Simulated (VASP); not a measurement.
Set up this calculation in VASP 6.6.1, as the native input.

```yaml
Task: single point
Functional: PBE
Potentials_or_basis: VASP PAW PBE potentials, release 64 (Ti_sv, C, N)
Cutoff: 520 eV
k_mesh: 4 × 4 × 6
Occupations: gaussian, width 0.1 eV
Spin: collinear spin
Starting_moments: "[1.0, 1.0, 0.0, 0.0, 0.0, 0.0, 0.0, 0.0, 0.0, 0.0] μB"
Dipole_correction: no
Further_INCAR_settings: ALGO = Normal; EDIFF = 1e-06; NBANDS = 45
```

The structure of TiC2N2 lies in POSCAR:

```
TiC2N2
1.0
    7.5619381551      0.0000000000      0.0000000000
    0.0000000000      7.5619381551      0.0000000000
    0.0000000000      0.0000000000      3.1981135831
Ti C N
2 4 4
Direct
    0.0000000000      0.0000000000      0.0000000000
    0.5000000000      0.5000000000      0.0000000000
    0.2001253501      0.7998746499      0.0000000000
    0.7998746499      0.2001253501      0.0000000000
    0.2001253501      0.2001253501      0.0000000000
    0.7998746499      0.7998746499      0.0000000000
    0.3103762103      0.6896237897      0.0000000000
    0.6896237897      0.3103762103      0.0000000000
    0.3103762103      0.3103762103      0.0000000000
    0.6896237897      0.6896237897      0.0000000000
```

One way to write it, as run:

INCAR

```
PREC = Accurate
ENCUT = 520
EDIFF = 1E-6
ISMEAR = 0
SIGMA = 0.1
LREAL = False
LASPH = True
NELM = 150
ALGO = Normal
ISIF = 2
LWAVE = False
LCHARG = True
ISPIN = 2
MAGMOM = 1 1 0 0 0 0 0 0 0 0
LORBIT = 11
LMAXMIX = 4
GGA = PE
LELF = True
LVHAR = True
NBANDS = 45
```

KPOINTS

```
Automatic mesh
0
Gamma
  4 4 6
```

Potentials or basis: VASP PAW PBE potentials, release 64 (Ti_sv, C, N).

Launch:

```sh
$ cat potpaw_PBE.64/Ti_sv/POTCAR potpaw_PBE.64/C/POTCAR potpaw_PBE.64/N/POTCAR > POTCAR
$ mpirun -np 1 vasp_std > vasp.out
```

It gave:

* Pressure: 0.5 GPa
* Largest force: 0.322 eV/Å
* Net moment: 1.84 μB per cell
* Site moments: Ti +0.99, +0.10; C -0.00; N +0.02 μB
* Valence electrons inside the program's atomic spheres: Ti 10.18, 10.16; C 2.56; N 3.91

It took 9.3 min on 1 thread of Intel Xeon 8481C (shared host), peak memory 0.51 GiB.
